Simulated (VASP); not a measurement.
# Al3Cu2 (P1) in VASP: single point with PBEsol

Aim: the single point of Al3Cu2 with PBEsol.

Everything below comes from runs of VASP 6.6.1. Logs are shortened: lines on timing, memory, paths and dates and some standing lists are left out, and cuts for length are marked.

### Step 1. The cell of the first run

The typed cell holds 5 atoms: a = 4.126 Å, b = 4.290 Å, c = 5.090 Å, α = 90.71°, β = 90.36°, γ = 119.96°.

### Step 2. Single point, PBEsol (atoms moved at random and the cell strained at random)

Contents of INCAR:

```
SYSTEM = Al3Cu2
PREC     = Accurate       ! precision mode
ENCUT    = 520            ! plane-wave cutoff, eV
EDIFF    = 1E-6           ! SCF threshold, eV
ISMEAR   = 0              ! smearing method
SIGMA    = 0.15           ! smearing width, eV
LREAL    = .FALSE.        ! projectors in reciprocal space
LASPH    = .TRUE.         ! aspherical terms in the spheres
NELM     = 80             ! most SCF steps
ALGO     = Fast           ! electronic algorithm
ISIF     = 2              ! what is computed and relaxed
LWAVE    = .FALSE.        ! write WAVECAR
LCHARG   = .TRUE.         ! write CHGCAR
GGA      = PS             ! functional
LELF     = .TRUE.         ! ELF
LVHAR    = .TRUE.       
NBANDS   = 24             ! bands
```

Contents of KPOINTS:

```
regular mesh
0
G
  12 12 10
  0 0 0
```

Contents of POSCAR:

```
Al3Cu2
1.0
    4.1256249056     -0.0451510148     -0.0132767120
   -2.1019143785      3.7399908127     -0.0259507431
   -0.0161387183     -0.0457425351      5.0900966714
Al Cu
3 2
Direct
   -0.0231023911     -0.0137676562      0.0188344796
    0.3392693222      0.5515050913      0.3811599109
    0.6050884108      0.4078124548      0.6024661102
    0.3529343900      0.7133983383      0.8814999782
    0.7258102681      0.3410517720      0.1160395211
```

Potentials or basis: VASP PAW PBE potentials, release 64 (Al, Cu).

The run is started by

```bash
cat potpaw_PBE.64/Al/POTCAR potpaw_PBE.64/Cu/POTCAR > POTCAR
mpirun -np 1 vasp_std > vasp.out
```

OUTCAR:

```text
SYSTEM = Al3Cu2
   PREC = Accurate
   ENCUT = 520
   EDIFF = 1E-6
   ISMEAR = 0
   LREAL = .FALSE.
   LASPH = .TRUE.
   NELM = 80
   ISIF = 2
   GGA = PS

 ion  position               nearest neighbor table
   1  0.977  0.986  0.019-   5 2.28   4 2.33   4 2.46   5 2.48   5 2.72   2 2.78   4 2.80   3 3.01
                             2 3.01   3 3.16
   2  0.339  0.552  0.381-   3 1.88   5 2.57   5 2.59   4 2.62   4 2.64   1 2.78   3 3.00   1 3.01

   3  0.605  0.408  0.602-   2 1.88   4 2.48   5 2.57   5 2.70   4 3.00   2 3.00   1 3.01   4 3.02
                             1 3.16
   4  0.353  0.713  0.881-   1 2.33   1 2.46   3 2.48   5 2.57   5 2.61   2 2.62   2 2.64   1 2.80
                             3 3.00   3 3.02
   5  0.726  0.341  0.116-   1 2.28   1 2.48   3 2.57   2 2.57   4 2.57   2 2.59   4 2.61   3 2.70
                             1 2.72

  LATTYP: Found a triclinic cell.
 ALAT       =     6.5322461115
 B/A-ratio  =     0.7792614820
 C/A-ratio  =     1.1156408421
 COS(alpha) =     0.0036971035
 COS(beta)  =     0.5461728855
 COS(gamma) =     0.7752888004

  Lattice vectors:

 A1 = (   4.1094861873,  -0.0908935499,   5.0768199594)
 A2 = (  -0.0161387183,  -0.0457425351,   5.0900966714)
 A3 = (   6.2275392841,  -3.7851418275,   0.0126740311)

Analysis of symmetry for initial positions (statically):
=====================================================================
 Subroutine PRICEL returns:
 Original cell was already a primitive cell.

 Routine SETGRP: Setting up the symmetry group for a
 triclinic supercell.

 Subroutine GETGRP returns: Found  1 space group operations
 (whereof  1 operations were pure point group operations)
 out of a pool of  2 trial point group operations.

The static configuration has the point symmetry C_1 .

Analysis of symmetry for dynamics (positions and initial velocities):
=====================================================================
 Subroutine PRICEL returns:
 Original cell was already a primitive cell.

 Routine SETGRP: Setting up the symmetry group for a
 triclinic supercell.

 Subroutine GETGRP returns: Found  1 space group operations
 (whereof  1 operations were pure point group operations)
 out of a pool of  2 trial point group operations.

The dynamic configuration has the point symmetry C_1 .

 Subroutine INISYM returns: Found  1 space group operations
 (whereof  1 operations are pure point group operations),
 and found     1 'primitive' translations

----------------------------------------------------------------------------------------

                                     Primitive cell

  volume of cell :      78.0491

  direct lattice vectors                    reciprocal lattice vectors
     4.125624906 -0.045151015 -0.013276712     0.243894240  0.137085055  0.002005219
    -2.101914379  3.739990813 -0.025950743     0.002952376  0.269056445  0.002427257
    -0.016138718 -0.045742535  5.090096671     0.000651212  0.001729290  0.196477528

  length of vectors
     4.125893327  4.290250433  5.090327785     0.279786943  0.269083590  0.196486217

  position of ions in fractional coordinates (direct lattice)
     0.976897609  0.986232344  0.018834480
     0.339269322  0.551505091  0.381159911
     0.605088411  0.407812455  0.602466110
     0.352934390  0.713398338  0.881499978
     0.725810268  0.341051772  0.116039521

  ion indices of the primitive-cell ions
   primitive index   ion index
                 1           1
                 2           2
                 3           3
                 4           4
                 5           5

----------------------------------------------------------------------------------------

 KPOINTS: regular mesh

Automatic generation of k-mesh.
 Grid dimensions read from file:
 generate k-points for:   12   12   10

 Generating k-lattice:

  Cartesian coordinates                     Fractional coordinates (reciprocal lattice)
     0.020324520  0.011423755  0.000167102     0.083333333  0.000000000 -0.000000000
     0.000246031  0.022421370  0.000202271    -0.000000000  0.083333333  0.000000000
     0.000065121  0.000172929  0.019647753     0.000000000  0.000000000  0.100000000

  Length of vectors
     0.023315579  0.022423633  0.019648622

  Shift w.r.t. Gamma in fractional coordinates (k-lattice)
     0.000000000  0.000000000  0.000000000

 Subroutine IBZKPT returns following result:
 ===========================================

 Found    724 irreducible k-points:

 Following reciprocal coordinates:
            Coordinates               Weight
  0.000000  0.000000  0.000000      1.000000
  0.083333  0.000000  0.000000      2.000000
  0.166667  0.000000  0.000000      2.000000
  0.250000  0.000000  0.000000      2.000000
  0.333333 -0.000000  0.000000      2.000000
  0.416667  0.000000 -0.000000      2.000000
[... 16 lines left out ...]
  0.250000  0.166667  0.000000      2.000000
  0.333333  0.166667  0.000000      2.000000
 [... further k-points ...]
   k-points           NKPTS =    724   k-points in BZ     NKDIM =    724   number of bands    NBANDS=     24
   number of dos      NEDOS =    301   number of ions     NIONS =      5
   total plane-waves  NPLWV =  40960
   dimension x,y,z NGX =    32 NGY =   32 NGZ =   40
   dimension x,y,z NGXF=    64 NGYF=   64 NGZF=   80
   ions per type =               3   2
   NGX,Y,Z   is equivalent  to a cutoff of  12.89, 12.40, 13.06 a.u.
   NGXF,Y,Z  is equivalent  to a cutoff of  25.79, 24.80, 26.13 a.u.
 SYSTEM =  Al3Cu2
   PREC   = accura    normal or accurate (medium, high low for compatibility)
   ISTART =      0    job   : 0-new  1-cont  2-samecut
   ICHARG =      2    charge: 1-file 2-atom 10-const
   ISPIN  =      1    spin polarized calculation?
   LNONCOLLINEAR =      F non collinear calculations
   LSORBIT =      F    spin-orbit coupling
   LASPH  =      T    aspherical Exc in radial PAW
   ENCUT  =  520.0 eV  38.22 Ry    6.18 a.u.   7.67  7.98  9.46*2*pi/ulx,y,z
   NELM   =     80;   NELMIN=  2; NELMDL= -5     # of ELM steps
   EDIFF  = 0.1E-05   stopping-criterion for ELM
   LREAL  =      F    real-space projection
   EDIFFG = 0.1E-04   stopping-criterion for IOM
   NSW    =      0    number of steps for IOM
   IBRION =     -1    ionic relax: 0-MD 1-quasi-New 2-CG
   NFREE  =      0    steps in history (QN), initial steepest desc. (CG)
   ISIF   =      2    stress and relaxation
   ISYM   =      2    0-nonsym 1-usesym 2-fastsym
   POTIM  = 0.5000    time-step for ionic-motion
   TEBEG  =    0.0;   TEEND  =   0.0 temperature during run
   PSTRESS=    0.0 pullay stress
   NELECT =      31.0000    total number of electrons
   NUPDOWN=      -1.0000    fix difference up-down
   EMIN   =  10.00;   EMAX   =-10.00  energy-range for DOS
   EFERMI =   0.00;   METHOD = LEGACY
   ISMEAR =     0;   SIGMA  =   0.15  broadening in eV -4-tet -1-fermi 0-gaus
   EFERMI_NEDOS =   21; number of points for ismear=-14 and -15
   IALGO  =     68    algorithm
   IMIX   =      4    mixing-type and parameters
     AMIX     =   0.40;   BMIX     =  1.00
     AMIX_MAG =   1.60;   BMIX_MAG =  1.00
  volume/ion in A,a.u.               =      15.61       105.34
  Fermi-wavevector in a.u.,A,eV,Ry     =   1.203389  2.274076 19.703214  1.448145
  Thomas-Fermi vector in A             =   2.339144
   LORBIT       =      0    0 simple, 1 ext, 2 COOP (PROOUT), +10 PAW based schemes
   GGA     = PS    functional components
   LHFCALC =     F    Hartree Fock is set to
   AEXX    =    0.0000 exact exchange contribution
   IVDW    =     0    specifies the selected vdW correction
   LEPSILON=     F    determine dielectric tensor
   LRPA    =     F    only Hartree local field effects (RPA)
 non-spin polarized calculation
 RMM-DIIS sequential band-by-band and
 Gauss-broadening in eV      SIGMA  =   0.15
  energy-cutoff  :      520.00
  volume of cell :       78.05
 maximum number of plane-waves:      2121
   NGX = 15   NGY = 15   NGZ = 19

 number of electron      31.0000013 magnetization

 Free energy of the ion-electron system (eV)
  ---------------------------------------------------
  ext. energy  EPLUGINS =         0.00000000
  ---------------------------------------------------
  free energy    TOTEN  =       -17.69352269 eV

  energy without entropy =      -17.67299712  energy(sigma->0) =      -17.68325990

 E-fermi :   7.2493     XC(G=0): -10.6900

 val. band max:        7.2490726028   @ k =  -0.1667   0.3333   0.3000
 cond. band min:       7.2497730617   @ k =  -0.2500   0.5000   0.1000
 fundamental gap:      0.0007004589
 Fermi energy:         7.2492675709

 k-point     1 :       0.0000    0.0000    0.0000
  band No.  band energies     occupation
      1      -3.3591      2.00000
      2       1.2846      2.00000
      3       1.6693      2.00000
      4       2.3364      2.00000
      5       2.3911      2.00000
      6       2.7025      2.00000
[... 16 lines left out ...]
     23      12.7567      0.00000
     24      13.4446      0.00000

 k-point     2 :       0.0833    0.0000    0.0000
  band No.  band energies     occupation
      1      -3.2802      2.00000
      2       1.3011      2.00000
      3       1.7065      2.00000
      4       2.3274      2.00000
      5       2.4053      2.00000
      6       2.7132      2.00000
[... 16 lines left out ...]
     23      12.6600      0.00000
     24      13.0664      0.00000

 k-point     3 :       0.1667    0.0000    0.0000
  band No.  band energies     occupation
      1      -3.0450      2.00000
      2       1.3279      2.00000
      3       1.8018      2.00000
      4       2.3148      2.00000
      5       2.4464      2.00000
      6       2.7027      2.00000
[... 16 lines left out ...]
     23      12.5410      0.00000
     24      13.1905      0.00000
[... 514 lines left out ...]
 k-point    23 :       0.2500    0.1667    0.0000
  band No.  band energies     occupation
      1      -1.9890      2.00000
      2       0.9048      2.00000
      3       1.9757      2.00000
      4       2.2833      2.00000
      5       2.3815      2.00000
      6       2.6161      2.00000
[... 16 lines left out ...]
     23      14.2707      0.00000
     24      15.5703      0.00000

 k-point    24 :       0.3333    0.1667    0.0000
  band No.  band energies     occupation
      1      -1.3896      2.00000
      2       0.4587      2.00000
      3       1.7027      2.00000
      4       2.2790      2.00000
      5       2.4478      2.00000
      6       2.7022      2.00000
[... 16 lines left out ...]
     23      14.1405      0.00000
     24      15.7506      0.00000

 [... further k-points ...]
[... 5 lines left out ...]
  --------------------------------------------------------------------------------------
  -------------------------------------------------------------------------------------
  Total       12.4974723      0.0357884      2.4924039     -6.1248854     -2.7874050      9.0448967
  in kB      256.5457496      0.7346584     51.1635968   -125.7304895    -57.2193230    185.6719299
  external PRESSURE =     102.8146682 kB  Pullay stress =       0.0000000 kB

 VOLUME and BASIS-vectors are now :
 -----------------------------------------------------------------------------
  energy-cutoff  :      520.00
  volume of cell :       78.05
      direct lattice vectors                 reciprocal lattice vectors
     4.125624906 -0.045151015 -0.013276712     0.243894240  0.137085055  0.002005219
    -2.101914379  3.739990813 -0.025950743     0.002952376  0.269056445  0.002427257
    -0.016138718 -0.045742535  5.090096671     0.000651212  0.001729290  0.196477528

 POSITION                                       TOTAL-FORCE (eV/Angst)
 -----------------------------------------------------------------------------------
      1.95703      3.64353      0.05731         1.523392      0.181963     -0.168268
      0.23433      2.02987      1.92132        -9.202278      3.932199     -7.049471
      1.62946      1.47034      3.04799         9.479474     -3.920286      7.475164
     -0.05765      2.61185      4.46372        -0.751839     -0.359917     -0.585741
      2.27569      1.23745      0.57217        -1.048749      0.166042      0.328315
 -----------------------------------------------------------------------------------
    total drift:                               -0.000247      0.001433      0.001338

  FREE ENERGIE OF THE ION-ELECTRON SYSTEM (eV)
  ---------------------------------------------------
  free  energy   TOTEN  =       -17.6935226850 eV

  energy  without entropy=      -17.6729971230  energy(sigma->0) =      -17.68325990
```

Run time: 36 min. Hardware: 1 thread of Intel Xeon 8259CL, shared host; peak memory 1.1 GiB.

Results:

* Free energy: -17.6935 eV
* Pressure: 10.3 GPa
* Largest force: 12.693 eV/Å
* Band gap on the k mesh: zero (an odd number of electrons rules out a gap without spin polarisation)

Forces on the atoms (eV/Å):
```
Al   1.523  0.182 -0.168
Al  -9.202  3.932 -7.049
Al   9.479 -3.920  7.475
Cu  -0.752 -0.360 -0.586
Cu  -1.049  0.166  0.328
```

Stress tensor (GPa, compression positive):
```
 25.65 -12.57  18.57
-12.57   0.07  -5.72
 18.57  -5.72   5.12
```

Levels at points of the mesh, in eV from the Fermi level:
| k point | band 13 | band 14 | band 15 | band 16 | band 17 | band 18 | band 19 | band 20 |
| --- | --- | --- | --- | --- | --- | --- | --- | --- |
| (0.00, 0.00, 0.00) | -2.94 | -0.19 | 0.50 | 0.89 | 1.00 | 2.37 | 2.76 | 4.52 |
| (0.50, 0.00, 0.00) | -3.02 | -2.50 | -2.01 | -0.58 | -0.01 | 0.19 | 3.14 | 3.77 |
| (0.00, 0.50, 0.00) | -2.97 | -2.41 | -1.97 | -0.17 | -0.12 | 0.09 | 3.02 | 4.41 |
| (0.50, 0.50, 0.00) | -2.68 | -2.49 | -1.96 | -0.30 | -0.22 | 0.58 | 3.01 | 3.88 |
| (0.00, 0.00, 0.50) | 0.07 | 0.63 | 0.84 | 1.79 | 2.05 | 2.29 | 2.53 | 2.92 |
| (0.50, 0.00, 0.50) | -3.42 | -2.97 | -1.68 | -0.26 | 0.04 | 1.14 | 4.43 | 4.83 |
| (0.00, 0.50, 0.50) | -3.36 | -2.94 | -1.26 | -0.09 | 0.60 | 1.58 | 4.18 | 4.51 |
| (0.50, 0.50, 0.50) | -3.72 | -3.21 | -1.29 | -0.19 | 0.80 | 1.28 | 4.06 | 5.36 |

Caveat: the cell differs from its parent crystal (atoms moved at random and the cell strained at random); the stress differs along the axes, from 0 to 26 GPa; the PAW data sets were made with another functional, which shifts forces and pressure a little.
